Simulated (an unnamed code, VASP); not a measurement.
# One calculation of C, two programs

```
C
1.0
     1.31961   -2.08627    0.00000
     1.31961    2.08627    0.00000
     0.00000    0.00000    8.70702
C
4
Direct
  0.08333 0.91667 0.75030
  0.58333 0.41667 0.24970
  0.91667 0.08333 0.24970
  0.41667 0.58333 0.75030
```

Change from the starting cell: normal strain along x +0.0700, normal strain along y -0.0233.

Alike in both runs: task single point; functional PBE; k mesh 18 × 18 × 6; occupations gaussian, width 0.15 eV; no spin polarisation.

```csv
,VASP,unnamed code
version,VASP 6.6.1,unnamed code
potentials or method,"VASP PAW PBE potentials, release 64 (C)","scalar-relativistic, plane waves, PAW"
plane-wave cutoff (eV),520,520
valence electrons in the cell,16,16
```

The unnamed code gave:

| Property | Result |
| --- | --- |
| gap on the k mesh at the Fermi level (eV) | 0.87 |
| least direct gap on the mesh (eV) | 0.92 |
| pressure (GPa) | -11.2 |
| traceless stress, the component that is largest in VASP (GPa) | -33.71 |
| rms of the force components (eV/Å) | 0.446 |

Q: What did VASP give for the same quantities?

A: gap on the k mesh at the Fermi level (eV): 0.88; least direct gap on the mesh (eV): 0.92; pressure (GPa): -10.9; traceless stress, the component that is largest in VASP (GPa): -33.63; rms of the force components (eV/Å): 0.457.

Atom by atom the forces differ by 0.011 eV/Å (rms over components). The functional is the same, so the differences come from potentials, cutoffs and numerics.

Cost of the runs:

- unnamed code: 11 s of wall time on 2 threads of an Arm Neoverse V1, started by `dft run input.yaml --threads 2 --pin off --max-ram 4096MiB --backend cpu --events-out ev --progress --plain --runs-dir out`.

Each run was timed once on a host shared with other jobs, which can slow it. A time includes anything else that the run computed. The unnamed code was a development build.
